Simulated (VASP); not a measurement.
# Rb (Im-3m) in VASP: further runs

The runs below take Rb through single point, relaxation of cell and atoms, with revPBE.

Program: VASP 6.6.1. These are calculated values, not measurements. Logs are shortened: lines on timing, memory, paths and dates and some standing lists are left out, and cuts for length are marked.

### Step 1. The cell of the first run

Symmetry: Im-3m, No. 229, cubic system. Conventional cell: a = 5.837 Å, b = 5.837 Å, c = 5.837 Å, α = 90.00°, β = 90.00°, γ = 90.00°.

### Step 2. Single point, revPBE

Input file INCAR:

```
SYSTEM = Rb
PREC = Accurate
ENCUT = 520
EDIFF = 1E-6
ISMEAR = -1
SIGMA = 0.1
LREAL = .False.
LASPH = .True.
NELM = 60
ALGO = Normal
ISIF = 2
LWAVE = .False.
LCHARG = .False.
GGA = RE
NBANDS = 10
```

Input file KPOINTS:

```
regular mesh
0
Gamma
  13 13 13
  0 0 0
```

Input file POSCAR:

```
Rb
1.0
   -2.9183853751      2.9183853751      2.9183853751
    2.9183853751     -2.9183853751      2.9183853751
    2.9183853751      2.9183853751     -2.9183853751
Rb
1
Direct
    0.0000000000      0.0000000000      0.0000000000
```

Potentials or basis: VASP PAW PBE potentials, release 64 (Rb_sv).

On the command line:

```bash
cat potpaw_PBE.64/Rb_sv/POTCAR > POTCAR
mpirun -np 1 vasp_std > vasp.out
```

OUTCAR:

```text
SYSTEM = Rb
   PREC = Accurate
   ENCUT = 520
   EDIFF = 1E-6
   ISMEAR = -1
   LREAL = .False.
   LASPH = .True.
   NELM = 60
   ISIF = 2
   GGA = RE

 ion  position               nearest neighbor table
   1  0.000  0.000  0.000-

  LATTYP: Found a body centered cubic cell.
 ALAT       =     5.8367707502

  Lattice vectors:

 A1 = (  -2.9183853751,   2.9183853751,   2.9183853751)
 A2 = (   2.9183853751,  -2.9183853751,   2.9183853751)
 A3 = (   2.9183853751,   2.9183853751,  -2.9183853751)

Analysis of symmetry for initial positions (statically):
=====================================================================
 Subroutine PRICEL returns:
 Original cell was already a primitive cell.

 Routine SETGRP: Setting up the symmetry group for a
 body centered cubic supercell.

 Subroutine GETGRP returns: Found 48 space group operations
 (whereof 48 operations were pure point group operations)
 out of a pool of 48 trial point group operations.

The static configuration has the point symmetry O_h .

Analysis of symmetry for dynamics (positions and initial velocities):
=====================================================================
 Subroutine PRICEL returns:
 Original cell was already a primitive cell.

 Routine SETGRP: Setting up the symmetry group for a
 body centered cubic supercell.

 Subroutine GETGRP returns: Found 48 space group operations
 (whereof 48 operations were pure point group operations)
 out of a pool of 48 trial point group operations.

The dynamic configuration has the point symmetry O_h .

 Subroutine INISYM returns: Found 48 space group operations
 (whereof 48 operations are pure point group operations),
 and found     1 'primitive' translations

----------------------------------------------------------------------------------------

                                     Primitive cell

  volume of cell :      99.4232

  direct lattice vectors                    reciprocal lattice vectors
    -2.918385375  2.918385375  2.918385375     0.000000000  0.171327613  0.171327613
     2.918385375 -2.918385375  2.918385375     0.171327613  0.000000000  0.171327613
     2.918385375  2.918385375 -2.918385375     0.171327613  0.171327613  0.000000000

  length of vectors
     5.054791746  5.054791746  5.054791746     0.242293834  0.242293834  0.242293834

  position of ions in fractional coordinates (direct lattice)
     0.000000000  0.000000000  0.000000000

  ion indices of the primitive-cell ions
   primitive index   ion index
                 1           1
[... 71 lines left out ...]
   NELM   =     60;   NELMIN=  2; NELMDL= -5     # of ELM steps
   EDIFF  = 0.1E-05   stopping-criterion for ELM
   LREAL  =      F    real-space projection
   EDIFFG = 0.1E-04   stopping-criterion for IOM
   NSW    =      0    number of steps for IOM
   IBRION =     -1    ionic relax: 0-MD 1-quasi-New 2-CG
   NFREE  =      0    steps in history (QN), initial steepest desc. (CG)
   ISIF   =      2    stress and relaxation
   ISYM   =      2    0-nonsym 1-usesym 2-fastsym
   POTIM  = 0.5000    time-step for ionic-motion
   TEBEG  =    0.0;   TEEND  =   0.0 temperature during run
   PSTRESS=    0.0 pullay stress
   NELECT =       9.0000    total number of electrons
   NUPDOWN=      -1.0000    fix difference up-down
   EMIN   =  10.00;   EMAX   =-10.00  energy-range for DOS
   EFERMI =   0.00;   METHOD = LEGACY
   ISMEAR =    -1;   SIGMA  =   0.10  broadening in eV -4-tet -1-fermi 0-gaus
   EFERMI_NEDOS =   21; number of points for ismear=-14 and -15
   IALGO  =     38    algorithm
   IMIX   =      4    mixing-type and parameters
     AMIX     =   0.40;   BMIX     =  1.00
     AMIX_MAG =   1.60;   BMIX_MAG =  1.00
  volume/ion in A,a.u.               =      99.42       670.94
  Fermi-wavevector in a.u.,A,eV,Ry     =   0.735066  1.389073  7.351528  0.540322
  Thomas-Fermi vector in A             =   1.828172
   LORBIT       =      0    0 simple, 1 ext, 2 COOP (PROOUT), +10 PAW based schemes
   GGA     = RE    functional components
   LHFCALC =     F    Hartree Fock is set to
   AEXX    =    0.0000 exact exchange contribution
   IVDW    =     0    specifies the selected vdW correction
   LEPSILON=     F    determine dielectric tensor
   LRPA    =     F    only Hartree local field effects (RPA)
 non-spin polarized calculation
  energy-cutoff  :      520.00
  volume of cell :       99.42
 maximum number of plane-waves:      2703
 NGX is ok and might be reduce to    40

 number of electron       9.0000000 magnetization

 Free energy of the ion-electron system (eV)
  ---------------------------------------------------
  ext. energy  EPLUGINS =         0.00000000
  ---------------------------------------------------
  free energy    TOTEN  =        -0.84938189 eV

  energy without entropy =       -0.81845315  energy(sigma->0) =       -0.83391752

 E-fermi :  -0.0663     XC(G=0):  -5.1464

 val. band max:       -0.0791028495   @ k =  -0.3077   0.3077   0.3077
 cond. band min:      -0.0425346920   @ k =  -0.3846   0.4615   0.0769
 fundamental gap:      0.0365681576
 Fermi energy:        -0.0663452206

 k-point     1 :       0.0000    0.0000    0.0000
  band No.  band energies     occupation
      1     -29.0709      2.00000
      2     -13.1273      2.00000
      3     -13.1273      2.00000
      4     -13.1273      2.00000
      5      -1.9159      2.00000
      6       3.5705      0.00000
      7       3.5705      0.00000
      8       3.5705      0.00000
      9       4.4220      0.00000
     10       4.4220      0.00000
[... 287 lines left out ...]
 k-point    24 :       0.2308    0.0769    0.0769
  band No.  band energies     occupation
      1     -29.0690      2.00000
      2     -13.1753      2.00000
      3     -13.1423      2.00000
      4     -13.1305      2.00000
      5      -0.8283      1.99902
      6       1.9252      0.00000
      7       2.4602      0.00000
      8       4.1646      0.00000
      9       4.5040      0.00000
     10       4.6011      0.00000

 [... further k-points ...]
[... 5 lines left out ...]
  --------------------------------------------------------------------------------------
  -------------------------------------------------------------------------------------
  Total        0.0019688      0.0019688      0.0019688      0.0000000      0.0000000     -0.0000000
  in kB        0.0317265      0.0317265      0.0317265      0.0000000      0.0000000     -0.0000000
  external PRESSURE =       0.0317265 kB  Pullay stress =       0.0000000 kB

 VOLUME and BASIS-vectors are now :
 -----------------------------------------------------------------------------
  energy-cutoff  :      520.00
  volume of cell :       99.42
      direct lattice vectors                 reciprocal lattice vectors
    -2.918385375  2.918385375  2.918385375     0.000000000  0.171327613  0.171327613
     2.918385375 -2.918385375  2.918385375     0.171327613  0.000000000  0.171327613
     2.918385375  2.918385375 -2.918385375     0.171327613  0.171327613  0.000000000

 POSITION                                       TOTAL-FORCE (eV/Angst)
 -----------------------------------------------------------------------------------
      0.00000      0.00000      0.00000         0.000000      0.000000      0.000000
 -----------------------------------------------------------------------------------
    total drift:                               -0.000000     -0.000000     -0.000000

  FREE ENERGIE OF THE ION-ELECTRON SYSTEM (eV)
  ---------------------------------------------------
  free  energy   TOTEN  =        -0.8493818866 eV

  energy  without entropy=       -0.8184531454  energy(sigma->0) =       -0.83391752
```

Run time: 79 s. Hardware: 1 thread of AMD EPYC 7R13 (Zen 3), shared host; peak memory 0.23 GiB.

What came out:

```yaml
Free_energy: -0.8494 eV
Pressure: 0.0 GPa
Band_gap_on_the_k_mesh: zero (an odd number of electrons rules out a gap without spin polarisation)
```

Caveat: the PAW data sets were made with another functional, which shifts forces and pressure a little.

### Step 3. Single point, revPBE (107.38 Å³/atom)

This run uses another cell than the first one, of 107.38 Å³/atom.

Input file INCAR:

```
PREC = Accurate
ENCUT = 520
EDIFF = 1E-6
ISMEAR = -1
SIGMA = 0.1
LREAL = False
LASPH = True
NELM = 100
ALGO = Normal
ISIF = 2
LWAVE = False
LCHARG = False
GGA = RE
NBANDS = 10
```

Input file KPOINTS:

```
Automatic mesh
0
Gamma
  13 13 13
```

Input file POSCAR:

```
Rb
1.0
   -2.9942212767      2.9942212767      2.9942212767
    2.9942212767     -2.9942212767      2.9942212767
    2.9942212767      2.9942212767     -2.9942212767
Rb
1
Direct
    0.0000000000      0.0000000000      0.0000000000
```

Potentials or basis: VASP PAW PBE potentials, release 64 (Rb_sv).

On the command line:

```bash
cat potpaw_PBE.64/Rb_sv/POTCAR > POTCAR
mpirun -np 1 vasp_std > vasp.out
```

OUTCAR:

```text
PREC = Accurate
   ENCUT = 520
   EDIFF = 1E-6
   ISMEAR = -1
   LREAL = False
   LASPH = True
   NELM = 100
   ISIF = 2
   GGA = RE

 ion  position               nearest neighbor table
   1  0.000  0.000  0.000-

  LATTYP: Found a body centered cubic cell.
 ALAT       =     5.9884425534

  Lattice vectors:

 A1 = (  -2.9942212767,   2.9942212767,   2.9942212767)
 A2 = (   2.9942212767,  -2.9942212767,   2.9942212767)
 A3 = (   2.9942212767,   2.9942212767,  -2.9942212767)

Analysis of symmetry for initial positions (statically):
=====================================================================
 Subroutine PRICEL returns:
 Original cell was already a primitive cell.

 Routine SETGRP: Setting up the symmetry group for a
 body centered cubic supercell.

 Subroutine GETGRP returns: Found 48 space group operations
 (whereof 48 operations were pure point group operations)
 out of a pool of 48 trial point group operations.

The static configuration has the point symmetry O_h .

Analysis of symmetry for dynamics (positions and initial velocities):
[... 152 lines left out ...]
  free energy    TOTEN  =        -0.84534882 eV

  energy without entropy =       -0.81336889  energy(sigma->0) =       -0.82935886

 E-fermi :  -0.2187     XC(G=0):  -4.9769

 val. band max:       -0.2301854470   @ k =  -0.3077   0.3077   0.3077
 cond. band min:      -0.1942965451   @ k =  -0.3846   0.4615   0.0769
 fundamental gap:      0.0358889019
 Fermi energy:        -0.2186586959

 k-point     1 :       0.0000    0.0000    0.0000
  band No.  band energies     occupation
      1     -29.2728      2.00000
      2     -13.3334      2.00000
      3     -13.3334      2.00000
      4     -13.3334      2.00000
      5      -1.9725      2.00000
      6       3.3413      0.00000
      7       3.3413      0.00000
      8       3.3413      0.00000
      9       4.1479      0.00000
     10       4.1479      0.00000
[... 287 lines left out ...]
 k-point    24 :       0.2308    0.0769    0.0769
  band No.  band energies     occupation
      1     -29.2715      2.00000
      2     -13.3695      2.00000
      3     -13.3447      2.00000
      4     -13.3358      2.00000
      5      -0.9480      1.99864
      6       1.7365      0.00000
      7       2.2724      0.00000
      8       3.7995      0.00000
      9       4.2168      0.00000
     10       4.3127      0.00000

 [... further k-points ...]
[... 5 lines left out ...]
  --------------------------------------------------------------------------------------
  -------------------------------------------------------------------------------------
  Total       -0.1024878     -0.1024878     -0.1024878      0.0000000      0.0000000     -0.0000000
  in kB       -1.5292242     -1.5292242     -1.5292242      0.0000000      0.0000000     -0.0000000
  external PRESSURE =      -1.5292242 kB  Pullay stress =       0.0000000 kB

 VOLUME and BASIS-vectors are now :
 -----------------------------------------------------------------------------
  energy-cutoff  :      520.00
  volume of cell :      107.38
      direct lattice vectors                 reciprocal lattice vectors
    -2.994221277  2.994221277  2.994221277     0.000000000  0.166988326  0.166988326
     2.994221277 -2.994221277  2.994221277     0.166988326  0.000000000  0.166988326
     2.994221277  2.994221277 -2.994221277     0.166988326  0.166988326  0.000000000

 POSITION                                       TOTAL-FORCE (eV/Angst)
 -----------------------------------------------------------------------------------
      0.00000      0.00000      0.00000        -0.000000     -0.000000      0.000000
 -----------------------------------------------------------------------------------
    total drift:                                0.000000      0.000000     -0.000000

  FREE ENERGIE OF THE ION-ELECTRON SYSTEM (eV)
  ---------------------------------------------------
  free  energy   TOTEN  =        -0.8453488247 eV

  energy  without entropy=       -0.8133688928  energy(sigma->0) =       -0.82935886
```

It took 42 s on 1 thread of Intel Xeon (Emerald Rapids), shared host; peak memory 0.28 GiB.

What came out:

* Free energy: -0.8453 eV
* Pressure: -0.2 GPa
* Band gap on the k mesh: zero (an odd number of electrons rules out a gap without spin polarisation)

Levels at points of the mesh, in eV from the Fermi level:
```
           k point  band 2  band 3  band 4  band 5  band 6  band 7
(0.00, 0.00, 0.00)  -13.11  -13.11  -13.11   -1.75    3.56    3.56
```

Caveat: the PAW data sets were made with another functional, which shifts forces and pressure a little.

### Step 4. Single point, revPBE (95.45 Å³/atom)

This run uses another cell than the first one, of 95.45 Å³/atom.

Input file INCAR:

```
ALGO = Normal ; EDIFF = 1E-7
ENCUT = 520 ; GGA = RE
ISIF = 2 ; ISMEAR = -1
LASPH = T ; LCHARG = T
LELF = T ; LREAL = F
LVHAR = T ; LWAVE = F
NBANDS = 10 ; NELM = 80
PREC = Accurate ; SIGMA = 0.1
```

Input file KPOINTS:

```
k-points
0
Gamma
  13 13 13
```

Input file POSCAR:

```
Rb
1.0
   -2.8789428998      2.8789428998      2.8789428998
    2.8789428998     -2.8789428998      2.8789428998
    2.8789428998      2.8789428998     -2.8789428998
Rb
1
Direct
    0.0000000000      0.0000000000      0.0000000000
```

On the command line:

```bash
cat potpaw_PBE.64/Rb_sv/POTCAR > POTCAR
mpirun -np 1 vasp_std > vasp.out
```

Run time: 1.8 min. Hardware: 1 thread of Intel Xeon 8481C, shared host; peak memory 0.27 GiB.

It converged, with:

- Free energy: -0.8481 eV
- Pressure: 0.1 GPa
- Band gap on the k mesh: zero (an odd number of electrons rules out a gap without spin polarisation)

Levels at points of the mesh, in eV from the Fermi level:
| k point | band 1 | band 2 | band 3 | band 4 | band 5 | band 6 | band 7 | band 8 |
| --- | --- | --- | --- | --- | --- | --- | --- | --- |
| (0.00, 0.00, 0.00) | -28.98 | -13.03 | -13.03 | -13.03 | -1.90 | 3.68 | 3.68 | 3.68 |

Caveat: the PAW data sets were made with another functional, which shifts forces and pressure a little.

### Step 5. Single point, revPBE

Input file INCAR:

```
SYSTEM = Rb
  PREC = Accurate
  ENCUT = 500
  EDIFF = 1E-6
  ISMEAR = -1
  SIGMA = 0.1
  LREAL = .False.
  LASPH = .True.
  NELM = 120
  ALGO = Normal
  ISIF = 2
  LWAVE = .False.
  LCHARG = .False.
  GGA = RE
  NBANDS = 10
  GGA_COMPAT = .False.
```

Input file KPOINTS:

```
Automatic mesh
0
Gamma
  8 8 8
  0 0 0
```

Input file POSCAR:

```
Rb
1.0
   -2.9183853751      2.9183853751      2.9183853751
    2.9183853751     -2.9183853751      2.9183853751
    2.9183853751      2.9183853751     -2.9183853751
Rb
1
Direct
    0.0000000000      0.0000000000      0.0000000000
```

On the command line:

```bash
cat potpaw_PBE.64/Rb_sv/POTCAR > POTCAR
mpirun -np 1 vasp_std > vasp.out
```

It took 24 s on 1 thread of Intel Xeon 8481C, shared host; peak memory 0.24 GiB.

The run converged. Its results:

| Quantity | Value |
| --- | --- |
| Free energy | -0.8477 eV |
| Pressure | 0.0 GPa |
| Band gap on the k mesh | zero (an odd number of electrons rules out a gap without spin polarisation) |

Levels at points of the mesh, in eV from the Fermi level:
| k point | band 2 | band 3 | band 4 | band 5 | band 6 | band 7 |
| --- | --- | --- | --- | --- | --- | --- |
| (0.00, 0.00, 0.00) | -13.06 | -13.06 | -13.06 | -1.85 | 3.64 | 3.64 |
| (0.50, 0.00, 0.00) | -13.13 | -13.08 | -13.06 | 0.27 | 0.69 | 2.58 |
| (0.50, 0.50, 0.50) | -13.11 | -13.11 | -13.11 | 1.29 | 1.29 | 3.03 |

Caveat: the PAW data sets were made with another functional, which shifts forces and pressure a little.

### Step 6. Relaxation of cell and atoms, revPBE

This run uses another cell than the first one, of 87.10 Å³/atom.

Input file INCAR:

```
PREC = Accurate ; ENCUT = 500
EDIFF = 1E-7 ; ISMEAR = -1
SIGMA = 0.1 ; LREAL = F
LASPH = T ; NELM = 120
ALGO = Normal ; ISIF = 3
LWAVE = F ; LCHARG = F
GGA = RE ; IBRION = 2
NSW = 80 ; EDIFFG = -0.01
GGA_COMPAT = F ; NELMIN = 4
```

Input file KPOINTS:

```
regular mesh
0
Gamma
  8 8 8
```

Input file POSCAR:

```
Rb
1.0
   -2.7925000000      2.7925000000      2.7925000000
    2.7925000000     -2.7925000000      2.7925000000
    2.7925000000      2.7925000000     -2.7925000000
Rb
1
Direct
    0.0000000000      0.0000000000      0.0000000000
```

Potentials or basis: VASP PAW PBE potentials, release 64 (Rb_sv).

On the command line:

```bash
cat potpaw_PBE.64/Rb_sv/POTCAR > POTCAR
mpirun -np 1 vasp_std > vasp.out
```

Run time: 55 s. Hardware: 1 thread of Intel Xeon 8481C, shared host; peak memory 0.21 GiB.

Results (log left out):

```
Free energy                           : -0.8474 eV
Relaxed volume                        : 99.35 Å³/atom
Relaxed cell                          : a = 5.054 Å, b = 5.054 Å, c = 5.054 Å, α = 109.47°, β = 109.47°, γ = 109.47°
Space group after relaxing (to 0.1 Å) : Im-3m (No. 229)
Energy gained by relaxing             : 14.0 meV/atom
Ionic steps                           : 4
Pressure after relaxing               : 0.0 GPa
Band gap on the k mesh                : zero (an odd number of electrons rules out a gap without spin polarisation)
```

Step by step:
```
step  energy change (eV)  largest force (eV/Å)  pressure (GPa)  volume (Å³)
   1              0.0000                0.0000            0.40        87.10
   2             -0.0060                0.0000            0.29        89.90
   3             -0.0139                0.0000            0.03        98.16
   4             -0.0140                0.0000            0.00        99.35
```

Final structure:
```
Rb
1.0
    -2.91765    2.91765    2.91765
     2.91765   -2.91765    2.91765
     2.91765    2.91765   -2.91765
Rb
1
Direct
  0.00000 0.00000 0.00000
```

Levels at points of the mesh, in eV from the Fermi level:
```csv
k point,band 2,band 3,band 4,band 5,band 6,band 7
"(0.00, 0.00, 0.00)",-13.06,-13.06,-13.06,-1.85,3.64,3.64
"(0.50, 0.00, 0.00)",-13.13,-13.08,-13.06,0.27,0.69,2.58
"(0.50, 0.50, 0.50)",-13.11,-13.11,-13.11,1.29,1.29,3.04
```

Caveat: the PAW data sets were made with another functional, which shifts forces and pressure a little. Zero-point motion and thermal expansion aren't in these numbers.

### Step 7. Summary

```csv
task,cell,k mesh,cutoff (eV),gap on the mesh (eV),pressure (GPa)
single point,"a = 5.055 Å, angles 109.5°, 1 atom",13 × 13 × 13,520,none,0.0
single point,"a = 5.186 Å, angles 109.5°, 1 atom",13 × 13 × 13,520,none,-0.2
single point,"a = 4.986 Å, angles 109.5°, 1 atom",13 × 13 × 13,520,none,0.1
single point,"a = 5.055 Å, angles 109.5°, 1 atom",8 × 8 × 8,500,none,0.0
relaxation of cell and atoms,"relaxed from a = 4.837 Å, angles 109.5°, 1 atom",8 × 8 × 8,500,none,0.0
```

Alike in all rows: level revPBE; potentials or basis VASP PAW PBE potentials, release 64 (Rb_sv); no spin polarisation; smearing fermi-dirac 0.1 eV.

Caveats: the PAW data sets were made with another functional, which shifts forces and pressure a little.

Total energies depend on the potentials used, so only differences within one code and one set of settings carry meaning.

The gap in the log of VASP goes by the Fermi energy; the results here count the filled bands.